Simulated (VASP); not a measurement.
A run of VASP 6.6.1 is set up as follows.

The input INCAR:

```
SYSTEM = Co
PREC = Accurate ; ENCUT = 520
EDIFF = 1E-7 ; ISMEAR = 0
SIGMA = 0.1 ; LREAL = .False.
LASPH = .True. ; NELM = 150
ALGO = Fast ; ISIF = 2
LWAVE = .False. ; LCHARG = .False.
ISPIN = 2 ; MAGMOM = 1.87 1.87
LORBIT = 11 ; LMAXMIX = 4
GGA = PE ; NBANDS = 20
```

The input KPOINTS:

```
regular mesh
0
Gamma
  18 18 10
  0 0 0
```

The input POSCAR:

```
Co
1.0
    2.5849521312      0.0000000000      0.0000000000
   -1.2924760656      2.2386342132      0.0000000000
    0.0000000000      0.0000000000      3.9439494313
Co
2
Direct
    0.6666666700      0.3333333300      0.7500000000
    0.3333333300      0.6666666700      0.2500000000
```

Potentials or basis: VASP PAW PBE potentials, release 64 (Co).

Run with:

```console
$ cat potpaw_PBE.64/Co/POTCAR > POTCAR
$ mpirun -np 1 vasp_std > vasp.out
```

(1) Predict the net moment.

(2) Predict the pressure.

(3) Estimate the site moments.

Answers

(1) 3.26 μB per cell.

(2) -9.2 GPa.

(3) Co +1.66 μB.

Caveat: the cell differs from its parent crystal (Rh replaced by Co, lengths x 0.932, strained); the stress differs along the axes, from -14 to -0 GPa.

Cost: a run of the PBE single point behind this (2 atoms in its input) took 6.1 min of wall time on one MPI rank of AMD EPYC 7R43 (Zen 3). The host was shared, so the time is rough.
